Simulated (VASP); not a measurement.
Set up this calculation in VASP 6.6.1, as the native input.

```yaml
Task: electric field gradients
Functional: r2SCAN
Potentials_or_basis: VASP PAW PBE potentials, release 64 (O)
Cutoff: 520 eV
k_mesh: 9 × 9 × 7
Occupations: fermi-dirac, width 0.03 eV
Spin: collinear spin, ferromagnetic start
Starting_moments: "[1.0, 1.0] μB"
Dipole_correction: no
Further_INCAR_settings: ALGO = Normal; EDIFF = 1e-08; NBANDS = 17
```

O:

```
O
1.0
     2.79369   -1.62877    0.00000
     2.79369    1.62877    0.00000
    -2.34603    0.00000    3.57323
O
2
Cartesian
  -0.2228 0.0000 0.5559
  3.4641 0.0000 3.0173
```

The input as run:

POSCAR

```
O
1.0
    2.7936897849     -1.6287682481      0.0000000000
    2.7936897849      1.6287682481      0.0000000000
   -2.3460263309      0.0000000000      3.5732330238
O
2
Direct
    0.0254538300      0.0254538300      0.1555740200
    0.9745461700      0.9745461700      0.8444259800
```

INCAR.step1

```
ALGO = Normal ; EDIFF = 1E-4
ENCUT = 520 ; GGA = PE
ISMEAR = -1 ; ISPIN = 2
LASPH = True ; LCHARG = False
LREAL = False ; LWAVE = True
MAGMOM = 1 1 ; NBANDS = 17
NELM = 150 ; PREC = Accurate
SIGMA = 0.03
```

INCAR.step2

```
ALGO = Normal ; EDIFF = 1E-8
ENCUT = 520 ; ISIF = 2
ISMEAR = -1 ; ISPIN = 2
ISTART = 1 ; LASPH = True
LCHARG = False ; LEFG = True
LMIXTAU = True ; LORBIT = 11
LREAL = False ; LWAVE = False
MAGMOM = 1 1 ; METAGGA = R2SCAN
NBANDS = 17 ; NELM = 150
PREC = Accurate ; SIGMA = 0.03
```

KPOINTS

```
k-points
0
Gamma
  9 9 7
```

Potentials or basis: VASP PAW PBE potentials, release 64 (O).

The run is started by

```bash
$ cat potpaw_PBE.64/O/POTCAR > POTCAR
$ cp INCAR.step1 INCAR
$ mpirun -np 1 vasp_std > vasp.out
$ cp INCAR.step2 INCAR
$ mpirun -np 1 vasp_std > vasp.out
```

It gave:

```
Pressure                                              : 4.6 GPa
Largest force                                         : 2.168 eV/Å
Band gap on the k mesh                                : 2.26 eV (least direct gap 2.49 eV)
Net moment                                            : 2.00 μB per cell
Site moments                                          : O +0.83 μB
Largest electric field gradient by atom               : O +142.2 V/Å²
Valence electrons inside the program's atomic spheres : O 4.96
```

Caveat: the standard files for N, O and F lose accuracy on very short bonds; the stress differs along the axes, from 0 to 11 GPa; without QUAD_EFG the Cq values of the log hold for a quadrupole moment of 1 mb, not for the nuclei; the PAW data sets were made with another functional, which shifts forces and pressure a little.

Run time: 4.8 min on 1 thread of Intel(R) Xeon(R) Platinum 8488C (Sapphire Rapids), on a shared host, peak memory 0.24 GiB.
